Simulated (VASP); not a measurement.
# Ge (Fd-3m) in VASP: notebook

The runs below take Ge through electric field gradients, with PBE.

Program: VASP 6.6.1. These are calculated values, not measurements. Logs are shortened: lines on timing, memory, paths and dates and some standing lists are left out, and cuts for length are marked.

## Step 1: The cell of the first run

It takes space group Fd-3m (No. 227, cubic). Conventional cell: a = 5.761 Å, b = 5.761 Å, c = 5.761 Å, α = 90.00°, β = 90.00°, γ = 90.00°. Ge (site symmetry -43m) has 4 Ge at 2.49 Å within 3.3 Å.

## Step 2: Electric field gradients, PBE

File INCAR:

```
PREC = Accurate
ENCUT = 520
EDIFF = 1E-8
ISMEAR = -5
SIGMA = 0.1
LREAL = False
LASPH = True
NELM = 80
ALGO = Normal
ISIF = 2
LWAVE = False
LCHARG = False
GGA = PE
LEFG = True
NBANDS = 21
```

File KPOINTS:

```
Automatic mesh
0
Gamma
  11 11 11
```

File POSCAR:

```
Ge
1.0
    0.0000000000      2.8807016401      2.8807016401
    2.8807016401      0.0000000000      2.8807016401
    2.8807016401      2.8807016401      0.0000000000
Ge
2
Direct
    0.0000000000      0.0000000000      0.0000000000
    0.2500000000      0.2500000000      0.2500000000
```

Potentials or basis: VASP PAW PBE potentials, release 64 (Ge_d).

The run is started by

```bash
$ cat potpaw_PBE.64/Ge_d/POTCAR > POTCAR
$ mpirun -np 1 vasp_std > vasp.out
```

OUTCAR:

```text
PREC = Accurate
   ENCUT = 520
   EDIFF = 1E-8
   ISMEAR = -5
   LREAL = False
   LASPH = True
   NELM = 80
   ISIF = 2
   GGA = PE

 ion  position               nearest neighbor table
   1  0.000  0.000  0.000-   2 2.49   2 2.49   2 2.49   2 2.49
   2  0.250  0.250  0.250-   1 2.49   1 2.49   1 2.49   1 2.49

  LATTYP: Found a face centered cubic cell.
 ALAT       =     5.7614032802

  Lattice vectors:

 A1 = (   0.0000000000,   2.8807016401,   2.8807016401)
 A2 = (   2.8807016401,   0.0000000000,   2.8807016401)
 A3 = (   2.8807016401,   2.8807016401,   0.0000000000)

Analysis of symmetry for initial positions (statically):
=====================================================================
 Subroutine PRICEL returns:
 Original cell was already a primitive cell.

 Routine SETGRP: Setting up the symmetry group for a
 face centered cubic supercell.

 Subroutine GETGRP returns: Found 48 space group operations
 (whereof 24 operations were pure point group operations)
 out of a pool of 48 trial point group operations.

The static configuration has the point symmetry T_d .
 The point group associated with its full space group is O_h .

Analysis of symmetry for dynamics (positions and initial velocities):
=====================================================================
 Subroutine PRICEL returns:
 Original cell was already a primitive cell.

 Routine SETGRP: Setting up the symmetry group for a
 face centered cubic supercell.

 Subroutine GETGRP returns: Found 48 space group operations
 (whereof 24 operations were pure point group operations)
 out of a pool of 48 trial point group operations.

The dynamic configuration has the point symmetry T_d .
 The point group associated with its full space group is O_h .

 Subroutine INISYM returns: Found 48 space group operations
 (whereof 24 operations are pure point group operations),
 and found     1 'primitive' translations

----------------------------------------------------------------------------------------

                                     Primitive cell

  volume of cell :      47.8107

  direct lattice vectors                    reciprocal lattice vectors
     0.000000000  2.880701640  2.880701640    -0.173568825  0.173568825  0.173568825
     2.880701640  0.000000000  2.880701640     0.173568825 -0.173568825  0.173568825
[... 118 lines left out ...]
 non-spin polarized calculation
 Fermi weights with tetrahedron method with Bloechl corrections
  energy-cutoff  :      520.00
  volume of cell :       47.81
 maximum number of plane-waves:      1305
   NGX = 15   NGY = 15   NGZ = 15

 number of electron      27.9999979 magnetization

 Free energy of the ion-electron system (eV)
  ---------------------------------------------------
  ext. energy  EPLUGINS =         0.00000000
  ---------------------------------------------------
  free energy    TOTEN  =        -9.03506855 eV

  energy without entropy =       -9.03506855  energy(sigma->0) =       -9.03506855

 E-fermi :   4.4773     XC(G=0):  -9.6687

 val. band max:        4.4768732986   @ k =   0.0000   0.0000   0.0000
 cond. band min:       4.4768733649   @ k =   0.0000   0.0000   0.0000
 fundamental gap:      0.0000000663
 Fermi energy:         4.4773041991

 k-point     1 :       0.0000    0.0000    0.0000
  band No.  band energies     occupation
      1     -20.2690      2.00000
      2     -20.2690      2.00000
      3     -20.2690      2.00000
      4     -20.2369      2.00000
      5     -20.2369      2.00000
      6     -20.0540      2.00000
[... 565 lines left out ...]
     20      13.8590      0.00000
     21      14.0119      0.00000

 [... further k-points ...]
[... 5 lines left out ...]
  --------------------------------------------------------------------------------------
  -------------------------------------------------------------------------------------
  Total       -0.0212415     -0.0212415     -0.0212415      0.0000000      0.0000000      0.0000000
  in kB       -0.7118198     -0.7118198     -0.7118198      0.0000000      0.0000000      0.0000000
  external PRESSURE =      -0.7118198 kB  Pullay stress =       0.0000000 kB

 VOLUME and BASIS-vectors are now :
 -----------------------------------------------------------------------------
  energy-cutoff  :      520.00
  volume of cell :       47.81
      direct lattice vectors                 reciprocal lattice vectors
     0.000000000  2.880701640  2.880701640    -0.173568825  0.173568825  0.173568825
     2.880701640  0.000000000  2.880701640     0.173568825 -0.173568825  0.173568825
     2.880701640  2.880701640  0.000000000     0.173568825  0.173568825 -0.173568825

 POSITION                                       TOTAL-FORCE (eV/Angst)
 -----------------------------------------------------------------------------------
      0.00000      0.00000      0.00000        -0.000000     -0.000000     -0.000000
      1.44035      1.44035      1.44035         0.000000      0.000000      0.000000
 -----------------------------------------------------------------------------------
    total drift:                                0.000000     -0.000000      0.000000

  FREE ENERGIE OF THE ION-ELECTRON SYSTEM (eV)
  ---------------------------------------------------
  free  energy   TOTEN  =        -9.0350685515 eV

  energy  without entropy=       -9.0350685515  energy(sigma->0) =       -9.03506855

 Electric field gradients (V/A^2)
---------------------------------------------------------------------
 ion       V_xx      V_yy      V_zz      V_xy      V_xz      V_yz
---------------------------------------------------------------------
   1      -0.000    -0.000    -0.000     0.005     0.005     0.005
   2      -0.000    -0.000    -0.000     0.005     0.005     0.005
---------------------------------------------------------------------

 Electric field gradients after diagonalization (V/A^2)
 (convention: |V_zz| > |V_xx| > |V_yy|)
----------------------------------------------------------------------
 ion       V_xx      V_yy      V_zz     asymmetry (V_yy - V_xx)/ V_zz
----------------------------------------------------------------------
   1      -0.005    -0.005     0.009       0.000
   2      -0.005    -0.005     0.009       0.000
----------------------------------------------------------------------

           NMR quadrupolar parameters

 Cq : quadrupolar parameter    Cq=e*Q*V_zz/h
 eta: asymmetry parameters     (V_yy - V_xx)/ V_zz
 Q  : nuclear electric quadrupole moment in mb (millibarn)
----------------------------------------------------------------------
 ion       Cq(MHz)       eta       Q (mb)
----------------------------------------------------------------------
   1       0.000       0.000       1.000
   2       0.000       0.000       1.000
----------------------------------------------------------------------
```

OSZICAR:

```text
N       E                     dE             d eps       ncg     rms          rms(c)
DAV:   1     0.192567150529E+03    0.19257E+03   -0.14618E+04  2567   0.358E+03
DAV:   2     0.192895240685E+02   -0.17328E+03   -0.16792E+03  2367   0.633E+02
DAV:   3    -0.814099197371E+01   -0.27431E+02   -0.27263E+02  2717   0.144E+02
DAV:   4    -0.908995682471E+01   -0.94896E+00   -0.94846E+00  2627   0.313E+01
DAV:   5    -0.910626971620E+01   -0.16313E-01   -0.16313E-01  2700   0.455E+00    0.297E+00
DAV:   6    -0.905871717202E+01    0.47553E-01   -0.19647E-02  2867   0.149E+00    0.176E+00
DAV:   7    -0.903323836805E+01    0.25479E-01   -0.41550E-02  2542   0.194E+00    0.144E-01
DAV:   8    -0.903487470109E+01   -0.16363E-02   -0.57009E-03  2682   0.976E-01    0.404E-02
DAV:   9    -0.903503540899E+01   -0.16071E-03   -0.24026E-04  2643   0.220E-01    0.153E-02
DAV:  10    -0.903506632246E+01   -0.30913E-04   -0.51864E-05  3062   0.686E-02    0.565E-03
DAV:  11    -0.903506867921E+01   -0.23567E-05   -0.74452E-06  2876   0.449E-02    0.167E-03
DAV:  12    -0.903506860411E+01    0.75092E-07   -0.52348E-07  3129   0.142E-02    0.380E-04
DAV:  13    -0.903506855998E+01    0.44131E-07   -0.38995E-08  2245   0.154E-03    0.175E-04
DAV:  14    -0.903506855147E+01    0.85120E-08   -0.27758E-09  1746   0.765E-04
   1 F= -.90350686E+01 E0= -.90350686E+01  d E =0.000000E+00
```

stdout:

```text
POSCAR found type information on POSCAR Ge
 POSCAR found :  1 types and       2 ions
 scaLAPACK will be used
 LDA part: xc-table for (Slater+PW92), standard interpolation
 POSCAR, INCAR and KPOINTS ok, starting setup
 FFT: planning ... GRIDC
 FFT: planning ... GRID_SOFT
 FFT: planning ... GRID
 WAVECAR not read
 entering main loop
ion   1

ion   2
```

It took 25 s on 1 thread of Intel Xeon 6975P-C (Granite Rapids), shared host; peak memory 0.18 GiB.

Results:

| Quantity | Value |
| --- | --- |
| Free energy | -9.0351 eV |
| Pressure | -0.1 GPa |
| Band gap on the k mesh | zero (filled and empty bands touch) |

Levels at points of the mesh, in eV from the Fermi level:
| k point | band 12 | band 13 | band 14 | band 15 | band 16 | band 17 |
| --- | --- | --- | --- | --- | --- | --- |
| (0.00, 0.00, 0.00) | -0.45 | 0.00 | 0.00 | 0.00 | 2.53 | 2.53 |

Caveat: without QUAD_EFG the Cq values of the log hold for a quadrupole moment of 1 mb, not for the nuclei; tetrahedron occupations give inexact forces and stress in metals.

## Step 3: Electric field gradients, PBE (volume scaled by 1.03)

File INCAR:

```
SYSTEM = Ge
  PREC = Accurate
  ENCUT = 520
  EDIFF = 1E-8
  ISMEAR = -1
  SIGMA = 0.05
  LREAL = .False.
  LASPH = .True.
  NELM = 100
  ALGO = Normal
  ISIF = 2
  LWAVE = .False.
  LCHARG = .False.
  GGA = PE
  LEFG = .True.
  NBANDS = 21
```

File KPOINTS:

```
regular mesh
0
Gamma
  11 11 11
  0 0 0
```

File POSCAR:

```
Ge
1.0
    0.0000000000      2.9092252936      2.9092252936
    2.9092252936      0.0000000000      2.9092252936
    2.9092252936      2.9092252936      0.0000000000
Ge
2
Direct
    0.0000000000      0.0000000000      0.0000000000
    0.2500000000      0.2500000000      0.2500000000
```

Potentials or basis: VASP PAW PBE potentials, release 64 (Ge_d).

The run is started by

```bash
$ cat potpaw_PBE.64/Ge_d/POTCAR > POTCAR
$ mpirun -np 1 vasp_std > vasp.out
```

OUTCAR:

```text
SYSTEM = Ge
   PREC = Accurate
   ENCUT = 520
   EDIFF = 1E-8
   ISMEAR = -1
   LREAL = .False.
   LASPH = .True.
   NELM = 100
   ISIF = 2
   GGA = PE

 ion  position               nearest neighbor table
   1  0.000  0.000  0.000-   2 2.52   2 2.52   2 2.52   2 2.52
   2  0.250  0.250  0.250-   1 2.52   1 2.52   1 2.52   1 2.52

  LATTYP: Found a face centered cubic cell.
 ALAT       =     5.8184505872

  Lattice vectors:

 A1 = (   0.0000000000,   2.9092252936,   2.9092252936)
 A2 = (   2.9092252936,   0.0000000000,   2.9092252936)
 A3 = (   2.9092252936,   2.9092252936,   0.0000000000)

Analysis of symmetry for initial positions (statically):
=====================================================================
 Subroutine PRICEL returns:
 Original cell was already a primitive cell.

 Routine SETGRP: Setting up the symmetry group for a
 face centered cubic supercell.

 Subroutine GETGRP returns: Found 48 space group operations
 (whereof 24 operations were pure point group operations)
 out of a pool of 48 trial point group operations.

The static configuration has the point symmetry T_d .
 The point group associated with its full space group is O_h .

Analysis of symmetry for dynamics (positions and initial velocities):
=====================================================================
 Subroutine PRICEL returns:
 Original cell was already a primitive cell.

 Routine SETGRP: Setting up the symmetry group for a
 face centered cubic supercell.

 Subroutine GETGRP returns: Found 48 space group operations
 (whereof 24 operations were pure point group operations)
 out of a pool of 48 trial point group operations.

The dynamic configuration has the point symmetry T_d .
[... 149 lines left out ...]
 val. band max:        4.0352436468   @ k =   0.0909   0.0000   0.0000
 cond. band min:       4.1674976378   @ k =   0.4545   0.0000   0.0000
 fundamental gap:      0.1322539911
 Fermi energy:         4.1499484441

 k-point     1 :       0.0000    0.0000    0.0000
  band No.  band energies     occupation
      1     -20.5063      2.00000
      2     -20.5063      2.00000
      3     -20.5063      2.00000
      4     -20.4762      2.00000
      5     -20.4762      2.00000
      6     -20.3069      2.00000
[... 565 lines left out ...]
     20      13.4523      0.00000
     21      13.5937      0.00000

 [... further k-points ...]
[... 5 lines left out ...]
  --------------------------------------------------------------------------------------
  -------------------------------------------------------------------------------------
  Total       -0.5072958     -0.5072958     -0.5072958      0.0000000      0.0000000     -0.0000000
  in kB      -16.5047814    -16.5047814    -16.5047814      0.0000000      0.0000000     -0.0000000
  external PRESSURE =     -16.5047814 kB  Pullay stress =       0.0000000 kB

 VOLUME and BASIS-vectors are now :
 -----------------------------------------------------------------------------
  energy-cutoff  :      520.00
  volume of cell :       49.24
      direct lattice vectors                 reciprocal lattice vectors
     0.000000000  2.909225294  2.909225294    -0.171867061  0.171867061  0.171867061
     2.909225294  0.000000000  2.909225294     0.171867061 -0.171867061  0.171867061
     2.909225294  2.909225294  0.000000000     0.171867061  0.171867061 -0.171867061

 POSITION                                       TOTAL-FORCE (eV/Angst)
 -----------------------------------------------------------------------------------
      0.00000      0.00000      0.00000        -0.000000     -0.000000     -0.000000
      1.45461      1.45461      1.45461         0.000000      0.000000      0.000000
 -----------------------------------------------------------------------------------
    total drift:                               -0.000000      0.000000      0.000000

  FREE ENERGIE OF THE ION-ELECTRON SYSTEM (eV)
  ---------------------------------------------------
  free  energy   TOTEN  =        -9.0280653176 eV

  energy  without entropy=       -9.0267909764  energy(sigma->0) =       -9.02742815

 Electric field gradients (V/A^2)
---------------------------------------------------------------------
 ion       V_xx      V_yy      V_zz      V_xy      V_xz      V_yz
---------------------------------------------------------------------
   1      -0.000    -0.000     0.000    -0.003    -0.003    -0.003
   2       0.000    -0.000     0.000    -0.003    -0.003    -0.003
---------------------------------------------------------------------

 Electric field gradients after diagonalization (V/A^2)
 (convention: |V_zz| > |V_xx| > |V_yy|)
----------------------------------------------------------------------
 ion       V_xx      V_yy      V_zz     asymmetry (V_yy - V_xx)/ V_zz
----------------------------------------------------------------------
   1       0.003     0.003    -0.006       0.000
   2       0.003     0.003    -0.006       0.000
----------------------------------------------------------------------

           NMR quadrupolar parameters

 Cq : quadrupolar parameter    Cq=e*Q*V_zz/h
 eta: asymmetry parameters     (V_yy - V_xx)/ V_zz
 Q  : nuclear electric quadrupole moment in mb (millibarn)
----------------------------------------------------------------------
 ion       Cq(MHz)       eta       Q (mb)
----------------------------------------------------------------------
   1      -0.000       0.000       1.000
   2      -0.000       0.000       1.000
----------------------------------------------------------------------
```

OSZICAR:

```text
N       E                     dE             d eps       ncg     rms          rms(c)
DAV:   1     0.190835663732E+03    0.19084E+03   -0.14530E+04  2596   0.350E+03
DAV:   2     0.193961666174E+02   -0.17144E+03   -0.16596E+03  2367   0.621E+02
DAV:   3    -0.810702143478E+01   -0.27503E+02   -0.27324E+02  2702   0.144E+02
DAV:   4    -0.907432106808E+01   -0.96730E+00   -0.96679E+00  2617   0.315E+01
DAV:   5    -0.909103112749E+01   -0.16710E-01   -0.16710E-01  2693   0.461E+00    0.285E+00
DAV:   6    -0.904903219249E+01    0.41999E-01   -0.18660E-02  2957   0.151E+00    0.169E+00
DAV:   7    -0.902630327461E+01    0.22729E-01   -0.38031E-02  2581   0.192E+00    0.141E-01
DAV:   8    -0.902785179338E+01   -0.15485E-02   -0.53939E-03  2667   0.971E-01    0.400E-02
DAV:   9    -0.902802713868E+01   -0.17535E-03   -0.25669E-04  2688   0.226E-01    0.151E-02
DAV:  10    -0.902806294086E+01   -0.35802E-04   -0.56756E-05  3050   0.652E-02    0.542E-03
DAV:  11    -0.902806549261E+01   -0.25518E-05   -0.80687E-06  2864   0.460E-02    0.175E-03
DAV:  12    -0.902806536982E+01    0.12280E-06   -0.69107E-07  3116   0.163E-02    0.400E-04
DAV:  13    -0.902806532444E+01    0.45377E-07   -0.39220E-08  2266   0.189E-03    0.175E-04
DAV:  14    -0.902806531755E+01    0.68894E-08   -0.37740E-09  1741   0.940E-04
   1 F= -.90280653E+01 E0= -.90274281E+01  d E =-.127434E-02
```

Run time: 20 s. Hardware: 1 thread of Intel Xeon 6975P-C (Granite Rapids), shared host; peak memory 0.19 GiB.

What came out:

```yaml
Free_energy: -9.0281 eV
Pressure: -1.7 GPa
Band_gap_on_the_k_mesh: zero (band 14 reaches 4.21 eV, above the bottom of band 15 at 4.17 eV)
```

Levels at points of the mesh, in eV from the Fermi level:
| k point | band 10 | band 11 | band 12 | band 13 | band 14 | band 15 | band 16 | band 17 | band 18 | band 19 |
| --- | --- | --- | --- | --- | --- | --- | --- | --- | --- | --- |
| (0.00, 0.00, 0.00) | -24.45 | -12.10 | -0.65 | 0.06 | 0.06 | 0.06 | 2.57 | 2.57 | 2.57 | 6.28 |

Caveat: without QUAD_EFG the Cq values of the log hold for a quadrupole moment of 1 mb, not for the nuclei.
